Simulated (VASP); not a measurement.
# ZrTi2N3 (P-3m1) in VASP: notebook

The runs below take ZrTi2N3 through single point, with PBE.

Everything below comes from runs of VASP 6.6.1. Logs are shortened: lines on timing, memory, paths and dates and some standing lists are left out, and cuts for length are marked.

### Step 1. The cell of the first run

It takes space group P-3m1 (No. 164, trigonal). Conventional cell: a = 3.092 Å, b = 3.092 Å, c = 7.563 Å, α = 90.00°, β = 90.00°, γ = 120.00°. Within 3.2 Å of Zr (site symmetry -3m) lie 6 N at 2.26 Å and 6 Zr at 3.09 Å and 6 Ti at 3.14 Å. Ti (site symmetry 3m) has 6 N at 2.15 Å within 2.8 Å. N (site symmetry 3m) has 3 Ti at 2.15 Å and 3 Zr at 2.26 Å within 2.8 Å. Within 2.8 Å of N (site symmetry -3m) lie 6 Ti at 2.15 Å.

### Step 2. Single point, PBE

File INCAR:

```
PREC = Accurate ; ENCUT = 520
EDIFF = 1E-6 ; ISMEAR = 0
SIGMA = 0.1 ; LREAL = F
LASPH = T ; NELM = 100
ALGO = Normal ; ISIF = 2
LWAVE = F ; LCHARG = T
GGA = PE ; LELF = T
LVHAR = T ; NBANDS = 34
```

File KPOINTS:

```
regular mesh
0
Gamma
  6 6 2
```

File POSCAR:

```
ZrTi2N3
1.0
    3.0915952000      0.0000000000      0.0000000000
   -1.5457976000      2.6774000000      0.0000000000
    0.0000000000      0.0000000000      7.5634759000
Zr Ti N
1 2 3
Direct
    0.0000000000      0.0000000000      0.0000000000
    0.3333333000      0.6666667000      0.6586120000
    0.6666667000      0.3333333000      0.3413880000
    0.6666667000      0.3333333000      0.8171620000
    0.0000000000      0.0000000000      0.5000000000
    0.3333333000      0.6666667000      0.1828380000
```

Potentials or basis: VASP PAW PBE potentials, release 64 (Zr_sv, Ti_sv, N).

Launch:

```
$ cat potpaw_PBE.64/Zr_sv/POTCAR potpaw_PBE.64/Ti_sv/POTCAR potpaw_PBE.64/N/POTCAR > POTCAR
$ mpirun -np 1 vasp_std > vasp.out
```

OUTCAR:

```text
PREC = Accurate
   ENCUT = 520
   EDIFF = 1E-6
   ISMEAR = 0
   LREAL = F
   LASPH = T
   NELM = 100
   ISIF = 2
   GGA = PE

 ion  position               nearest neighbor table
   1  0.000  0.000  0.000-   4 2.26   6 2.26   4 2.26   6 2.26   4 2.26   6 2.26   2 3.14   3 3.14
                             2 3.14   3 3.14   3 3.14   2 3.14
   2  0.333  0.667  0.659-   4 2.15   4 2.15   4 2.15   5 2.15   5 2.15   5 2.15   1 3.14   1 3.14
                             1 3.14
   3  0.667  0.333  0.341-   6 2.15   6 2.15   6 2.15   5 2.15   5 2.15   5 2.15   1 3.14   1 3.14
                             1 3.14
   4  0.667  0.333  0.817-   2 2.15   2 2.15   2 2.15   1 2.26   1 2.26   1 2.26
   5  0.000  0.000  0.500-   2 2.15   3 2.15   3 2.15   2 2.15   3 2.15   2 2.15
   6  0.333  0.667  0.183-   3 2.15   3 2.15   3 2.15   1 2.26   1 2.26   1 2.26

  LATTYP: Found a hexagonal cell.
 ALAT       =     3.0915952000
 C/A-ratio  =     2.4464638514

  Lattice vectors:

 A1 = (   3.0915952000,   0.0000000000,   0.0000000000)
 A2 = (  -1.5457976000,   2.6774000000,   0.0000000000)
 A3 = (   0.0000000000,   0.0000000000,   7.5634759000)

Analysis of symmetry for initial positions (statically):
=====================================================================
 Subroutine PRICEL returns:
 Original cell was already a primitive cell.

 Routine SETGRP: Setting up the symmetry group for a
 hexagonal supercell.

 Subroutine GETGRP returns: Found 12 space group operations
 (whereof 12 operations were pure point group operations)
 out of a pool of 24 trial point group operations.

The static configuration has the point symmetry D_3d.

Analysis of symmetry for dynamics (positions and initial velocities):
=====================================================================
 Subroutine PRICEL returns:
 Original cell was already a primitive cell.

 Routine SETGRP: Setting up the symmetry group for a
 hexagonal supercell.

 Subroutine GETGRP returns: Found 12 space group operations
 (whereof 12 operations were pure point group operations)
 out of a pool of 24 trial point group operations.

The dynamic configuration has the point symmetry D_3d.

 Subroutine INISYM returns: Found 12 space group operations
 (whereof 12 operations are pure point group operations),
 and found     1 'primitive' translations

----------------------------------------------------------------------------------------

                                     Primitive cell

  volume of cell :      62.6062
[... 90 lines left out ...]
   IBRION =     -1    ionic relax: 0-MD 1-quasi-New 2-CG
   NFREE  =      0    steps in history (QN), initial steepest desc. (CG)
   ISIF   =      2    stress and relaxation
   ISYM   =      2    0-nonsym 1-usesym 2-fastsym
   POTIM  = 0.5000    time-step for ionic-motion
   TEBEG  =    0.0;   TEEND  =   0.0 temperature during run
   PSTRESS=    0.0 pullay stress
   NELECT =      51.0000    total number of electrons
   NUPDOWN=      -1.0000    fix difference up-down
   EMIN   =  10.00;   EMAX   =-10.00  energy-range for DOS
   EFERMI =   0.00;   METHOD = LEGACY
   ISMEAR =     0;   SIGMA  =   0.10  broadening in eV -4-tet -1-fermi 0-gaus
   EFERMI_NEDOS =   21; number of points for ismear=-14 and -15
   IALGO  =     38    algorithm
   IMIX   =      4    mixing-type and parameters
     AMIX     =   0.40;   BMIX     =  1.00
     AMIX_MAG =   1.60;   BMIX_MAG =  1.00
  volume/ion in A,a.u.               =      10.43        70.41
  Fermi-wavevector in a.u.,A,eV,Ry     =   1.528947  2.889291 31.806056  2.337679
  Thomas-Fermi vector in A             =   2.636636
   LORBIT       =      0    0 simple, 1 ext, 2 COOP (PROOUT), +10 PAW based schemes
   GGA     = PE    functional components
   LHFCALC =     F    Hartree Fock is set to
   AEXX    =    0.0000 exact exchange contribution
   IVDW    =     0    specifies the selected vdW correction
   LEPSILON=     F    determine dielectric tensor
   LRPA    =     F    only Hartree local field effects (RPA)
 non-spin polarized calculation
 Gauss-broadening in eV      SIGMA  =   0.10
  energy-cutoff  :      520.00
  volume of cell :       62.61
 maximum number of plane-waves:      1716
 NGX is ok and might be reduce to    24

 number of electron      50.9999991 magnetization

 Free energy of the ion-electron system (eV)
  ---------------------------------------------------
  ext. energy  EPLUGINS =         0.00000000
  ---------------------------------------------------
  free energy    TOTEN  =       -59.38988523 eV

  energy without entropy =      -59.37595978  energy(sigma->0) =      -59.38292250

 E-fermi :  11.5049     XC(G=0): -12.7927

 val. band max:       11.4134471794   @ k =   0.3333  -0.0000   0.0000
 cond. band min:      11.5462232693   @ k =   0.3333   0.1667   0.5000
 fundamental gap:      0.1327760899
 Fermi energy:        11.5049255269

 k-point     1 :       0.0000    0.0000    0.0000
  band No.  band energies     occupation
      1     -46.3805      2.00000
      2     -46.3321      2.00000
      3     -37.8728      2.00000
      4     -22.8229      2.00000
      5     -22.5332      2.00000
      6     -22.4766      2.00000
[... 507 lines left out ...]
     33      14.6952      0.00000
     34      14.9342      0.00000

------------------------ aborting loop because EDIFF is reached ----------------------------------------

  FORCE on cell =-STRESS in cart. coord.  units (eV):
  Direction    XX          YY          ZZ          XY          YZ          ZX
  --------------------------------------------------------------------------------------
  -------------------------------------------------------------------------------------
  Total       -0.0547741     -0.0547741      0.5330091     -0.0000000      0.0000000      0.0000000
  in kB       -1.4017423     -1.4017424     13.6404247     -0.0000000      0.0000000      0.0000000
  external PRESSURE =       3.6123134 kB  Pullay stress =       0.0000000 kB

 VOLUME and BASIS-vectors are now :
 -----------------------------------------------------------------------------
  energy-cutoff  :      520.00
  volume of cell :       62.61
      direct lattice vectors                 reciprocal lattice vectors
     3.091595200  0.000000000  0.000000000     0.323457612  0.186748338  0.000000000
    -1.545797600  2.677400000  0.000000000     0.000000000  0.373496676  0.000000000
     0.000000000  0.000000000  7.563475900     0.000000000  0.000000000  0.132214343

 POSITION                                       TOTAL-FORCE (eV/Angst)
 -----------------------------------------------------------------------------------
      0.00000      0.00000      0.00000        -0.000000      0.000000      0.000000
     -0.00000      1.78493      4.98140        -0.000000      0.000000      0.054714
      1.54580      0.89247      2.58208        -0.000000     -0.000000     -0.054714
      1.54580      0.89247      6.18059        -0.000000      0.000000      0.000609
      0.00000      0.00000      3.78174        -0.000000      0.000000      0.000000
     -0.00000      1.78493      1.38289         0.000000     -0.000000     -0.000609
 -----------------------------------------------------------------------------------
    total drift:                                0.000000      0.000000      0.000000

  FREE ENERGIE OF THE ION-ELECTRON SYSTEM (eV)
  ---------------------------------------------------
  free  energy   TOTEN  =       -59.3898852299 eV

  energy  without entropy=      -59.3759597763  energy(sigma->0) =      -59.38292250
```

It took 34 s on 1 thread of Intel Xeon Platinum 8488C (Sapphire Rapids), shared host; peak memory 0.19 GiB.

What came out:

```yaml
Free_energy: -59.3899 eV
Pressure: 0.4 GPa
Largest_force: 0.055 eV/Å
Band_gap_on_the_k_mesh: zero (an odd number of electrons rules out a gap without spin polarisation)
```

Forces in eV/Å, atoms in the order of the input:
```
Zr   0.000  0.000  0.000
Ti   0.000  0.000  0.055
Ti   0.000  0.000 -0.055
N    0.000  0.000  0.001
N    0.000  0.000  0.000
N    0.000  0.000 -0.001
```

Caveat: the k points lie up to 0.42 Å⁻¹ apart, too coarse for converged energies and pressures of a metal; an odd number of electrons without spin polarisation forces a metal; a magnetic or distorted state may lie lower.

### Step 3. Single point, PBE, collinear spin

File INCAR:

```
ALGO = Normal
EDIFF = 1E-6
ENCUT = 520
GGA = PE
ISIF = 2
ISMEAR = 0
ISPIN = 2
LASPH = T
LCHARG = F
LMAXMIX = 4
LORBIT = 11
LREAL = F
LWAVE = F
MAGMOM = 0 1 1 0 0 0
NBANDS = 38
NELM = 150
PREC = Accurate
SIGMA = 0.1
```

File KPOINTS:

```
k-points
0
Gamma
  6 6 2
```

POSCAR is that of step 2.

Potentials or basis: VASP PAW PBE potentials, release 64 (Zr_sv, Ti_sv, N).

Launch:

```
$ cat potpaw_PBE.64/Zr_sv/POTCAR potpaw_PBE.64/Ti_sv/POTCAR potpaw_PBE.64/N/POTCAR > POTCAR
$ mpirun -np 1 vasp_std > vasp.out
```

Wall time 69 s (1 thread of Intel Xeon Platinum 8488C (Sapphire Rapids), shared host); peak memory 0.23 GiB.

Results (log left out):

* Free energy: -59.3899 eV
* Pressure: 0.4 GPa
* Largest force: 0.054 eV/Å
* Net moment: 0.00 μB per cell
* Valence electrons inside the program's atomic spheres: Zr 9.96; Ti 10.31; N 3.74, 3.72 (each value once)

Forces in eV/Å, atoms in the order of the input:
```
Zr   0.000  0.000  0.000
Ti   0.000  0.000  0.054
Ti   0.000  0.000 -0.054
N    0.000  0.000  0.000
N    0.000  0.000  0.000
N    0.000  0.000  0.000
```

Stress tensor (GPa, compression positive):
```
-0.14  0.00  0.00
 0.00 -0.14  0.00
 0.00  0.00  1.37
```

Levels at points of the mesh, in eV from the Fermi level:
Spin up:
| k point | band 22 | band 23 | band 24 | band 25 | band 26 | band 27 | band 28 | band 29 | band 30 | band 31 |
| --- | --- | --- | --- | --- | --- | --- | --- | --- | --- | --- |
| (0.00, 0.00, 0.00) | -2.19 | -2.19 | -2.13 | -0.54 | -0.54 | -0.54 | 0.79 | 0.79 | 1.02 | 1.02 |
| (0.50, 0.00, 0.00) | -4.72 | -3.17 | -3.16 | -3.09 | 0.67 | 0.68 | 1.54 | 1.77 | 1.91 | 2.10 |
| (0.00, 0.00, 0.50) | -3.62 | -3.42 | -3.42 | -0.18 | -0.18 | 0.17 | 0.19 | 0.35 | 0.35 | 2.14 |
| (0.50, 0.00, 0.50) | -4.46 | -4.01 | -3.80 | -1.46 | -1.34 | 1.52 | 1.70 | 1.92 | 2.11 | 2.26 |
Spin down:
| k point | band 24 | band 25 | band 26 | band 27 | band 28 | band 29 |
| --- | --- | --- | --- | --- | --- | --- |
| (0.00, 0.00, 0.00) | -2.13 | -0.54 | -0.54 | -0.54 | 0.79 | 0.79 |
| (0.50, 0.00, 0.00) | -3.16 | -3.09 | 0.67 | 0.68 | 1.54 | 1.77 |
| (0.00, 0.00, 0.50) | -3.42 | -0.18 | -0.18 | 0.17 | 0.19 | 0.35 |
| (0.50, 0.00, 0.50) | -3.80 | -1.46 | -1.34 | 1.52 | 1.70 | 1.92 |

Caveat: the k points lie up to 0.42 Å⁻¹ apart.

The gap in the log of VASP goes by the Fermi energy; the results here count the filled bands.